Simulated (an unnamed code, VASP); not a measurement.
## Two plane-wave programs on Fe

POSCAR

```
Fe
1.0
    2.3713437598      0.0000000000      0.0000000000
    0.0000000000      2.3713437598      0.0000000000
    0.0000000000      0.0000000000      2.3713437598
Fe
1
Direct
    0.0000000000      0.0000000000      0.0000000000
```

The input INCAR.step1:

```
PREC = Accurate
ENCUT = 520
EDIFF = 1E-5
ISMEAR = -1
SIGMA = 0.1
LREAL = False
LASPH = True
NELM = 200
ALGO = Normal
ISIF = 2
LWAVE = True
LCHARG = False
ISPIN = 2
MAGMOM = 2.367
LORBIT = 11
LMAXMIX = 4
GGA = PE
NBANDS = 14
GGA_COMPAT = False
```

The input INCAR.step2:

```
PREC = Accurate
ENCUT = 520
EDIFF = 1E-6
ISMEAR = -1
SIGMA = 0.1
LREAL = False
LASPH = True
NELM = 200
ALGO = Normal
ISIF = 2
LWAVE = False
LCHARG = False
ISPIN = 2
MAGMOM = 2.367
LORBIT = 11
LMAXMIX = 4
GGA = PE
LHFCALC = True
HFSCREEN = 0.2079
PRECFOCK = Normal
ISTART = 1
NBANDS = 14
GGA_COMPAT = False
```

KPOINTS

```
regular mesh
0
Gamma
  7 7 7
```

Input for the unnamed code:

```yaml
crystal:
  lattice:
    - [2.3713437598, 0.0, 0.0]
    - [0.0, 2.3713437598, 0.0]
    - [0.0, 0.0, 2.3713437598]
  atoms:
    - { symbol: Fe, position: [0.0, 0.0, 0.0], spin: 2.367 }
hamiltonian:
  xc: hse06
  pseudopotentials:
    kind: paw
    paw:
      Fe: "pseudopotentials/Fe.paw"
basis:
  ecutwfc: 420
  fft_grid_basis: typed
kpoints:
  mp_grid: { grid: [7, 7, 7], shift: [0, 0, 0] }
magnetization:
  spin_polarized: true
scf:
  occupations: { method: fermi_dirac, width: 0.1 }
output:
  write_density: true
  write_potential: true
  elf: true
  volumetric_format: npy
```

Alike in both runs: task single point; functional HSE06; k mesh 7 × 7 × 7; occupations fermi-dirac, width 0.1 eV; collinear spin.

```csv
,VASP,unnamed code
version,VASP 6.6.1,unnamed code
potentials or method,"VASP PAW PBE potentials, release 64 (Fe)","plane waves (420 eV) with PAW, scalar-relativistic"
plane-wave cutoff (eV),520,420
valence electrons in the cell,8,16
```

```csv
,VASP,unnamed code,unnamed code less VASP
net moment per atom (μB),2.99,3.00,+0.001
size of the moment on the site where the two differ most (μB),2.99,3.04,+0.043
```

Site moments also hang on the region over which each program counts them. VASP's potentials hold 8 valence electrons a cell and the unnamed code's 16, so a difference there can come from the potentials and not from the codes. The unnamed code's warnings: filled band counts differ across k points, stability check not made.

The k mesh is coarse, so the values compare programs but aren't converged.

Cost of the runs:

|  | unnamed code | VASP |
| --- | --- | --- |
| wall time | 9.3 s | not given |
| run on | 4 threads | 1 core |
| processor | Arm Neoverse V1 | virtual AMD Turin |
| launch command | `dft run input.yaml --threads 4 --pin off --max-ram 8192MiB --backend cpu --events-out ev --progress --plain --runs-dir out` | `mpirun -np 1 vasp_std > vasp.out` |

Each time is that of a single run on a host shared with other jobs, which can slow it. A run may also have computed things that aren't shown. The unnamed code was a development build.
